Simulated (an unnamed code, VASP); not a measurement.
**NaCl in VASP and in the unnamed code**

```xyz
2
Lattice="0.0525 2.8114 2.8114 2.8114 0.0525 2.8114 2.8114 2.8114 0.0525" Properties=species:S:1:pos:R:3 pbc="T T T"
Na    0.0000    0.0000    0.0000
Cl    2.8377    2.8377    2.8377
```

Change from the starting cell: epitaxial_111 strain -1.6%.

Alike in both runs: task single point; functional PBE; k mesh 8 × 8 × 8; occupations fermi-dirac, width 0.02 eV; no spin polarisation.

```csv
,VASP,unnamed code
version,VASP 6.6.1,unnamed code
potentials or method,"VASP PAW PBE potentials, release 64 (Na_pv, Cl)","plane waves, PAW"
plane-wave cutoff (eV),520,420
valence electrons in the cell,14,16
```

```csv
,VASP,unnamed code,unnamed code less VASP
gap on the k mesh at the Fermi level (eV),5.21,5.21,0.000
pressure (GPa),1.8,1.8,+0.02
"traceless stress, the component that is largest in VASP (GPa)",-0.25,-0.25,0.000
```

VASP's potentials hold 14 valence electrons a cell and the unnamed code's 16, so a difference there can come from the potentials and not from the codes.
